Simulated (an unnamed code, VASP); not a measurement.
CoO: VASP beside the unnamed code

The input INCAR:

```
ALGO = Normal
EDIFF = 1E-6
EDIFFG = -0.01
ENCUT = 600
GGA = PE
IBRION = 2
ISIF = 3
ISMEAR = 0
LASPH = T
LCHARG = F
LDAU = T
LDAUJ = 0 0
LDAUL = 2 -1
LDAUPRINT = 1
LDAUTYPE = 2
LDAUU = 3.32 0
LMAXMIX = 4
LREAL = F
LWAVE = F
NELM = 150
NSW = 80
PREC = Accurate
SIGMA = 0.02
```

Contents of KPOINTS:

```
k-points
0
Gamma
  14 14 14
```

Contents of POSCAR:

```
CoO
1.0
    0.0000000000      2.3192549574      2.3192549574
    2.3192549574      0.0000000000      2.3192549574
    2.3192549574      2.3192549574      0.0000000000
Co O
1 1
Direct
    0.0000000000      0.0000000000      0.0000000000
    0.2500000000      0.2500000000      0.2500000000
```

Input for the unnamed code:

```yaml
crystal:
  lattice:
    - [0.0, 2.3192549574, 2.3192549574]
    - [2.3192549574, 0.0, 2.3192549574]
    - [2.3192549574, 2.3192549574, 0.0]
  atoms:
    - { symbol: Co, position: [0.0, 0.0, 0.0] }
    - { symbol: O, position: [0.25, 0.25, 0.25] }
basis:
  ecutwfc: 420
kpoints:
  mp_grid: { grid: [14, 14, 14] }
hamiltonian:
  xc: pbe
  hubbard: { sites: [{ species: Co, l: d, u_eff: 3.32 }] }
scf:
  occupations: { method: gaussian, width: 0.02 }
output:
  forces: true
  stress: true
  eigenvalues: true
relax:
  adjacent_minimum: "off"
  f_tol: 0.01
  max_steps: 60
  cell: { stress_tol: 0.05 }
```

Alike in both runs: task relaxation of cell and atoms; functional PBE; k mesh 14 × 14 × 14; occupations gaussian, width 0.02 eV; no spin polarisation; Hubbard terms Co d U = 3.32 eV.

```csv
,VASP,unnamed code
version,VASP 6.6.1,unnamed code
potentials or method,"VASP PAW PBE potentials, release 64 (Co, O), cutoff 600 eV","scalar-relativistic, plane waves, PAW"
valence electrons in the cell,15,23
```

```tsv
	VASP	unnamed code	unnamed code less VASP
gap on the k mesh at the Fermi level, each at its own relaxed structure (eV)	none	none	-
relaxed volume (Å³/atom)	10.19	10.42	+0.236
relaxed cell length with the largest relative difference (Å)	3.066	3.089	+0.0235
```

The programs project onto different local orbitals, so the same U acts differently, and such runs can settle in different states. A gap of «none» marks a metal or a gap that the smearing closes. VASP's potentials hold 15 valence electrons a cell and the unnamed code's 23, so a difference there can come from the potentials and not from the codes. The unnamed code's warnings: filled band counts differ across k points.

Noted on VASP's run: the volume moved by over 15 %.

Run times:

|  | VASP | unnamed code |
| --- | --- | --- |
| wall time | not given | 73 s |
| run on | 1 core | 1 thread |
| processor | Intel Xeon 8259CL | Intel Xeon at 2.7 GHz |
| launch command | `mpirun -np 1 vasp_std > vasp.out` | `dft run input.yaml --threads 1 --pin off --max-ram 2560MiB --backend cpu --events-out ev --progress --plain --runs-dir out` |

Each run was timed once on a host shared with other jobs, which can slow it. The unnamed code's time covers its whole relaxation, of 8 steps. The unnamed code was a development build. These times show the scale of the cost.
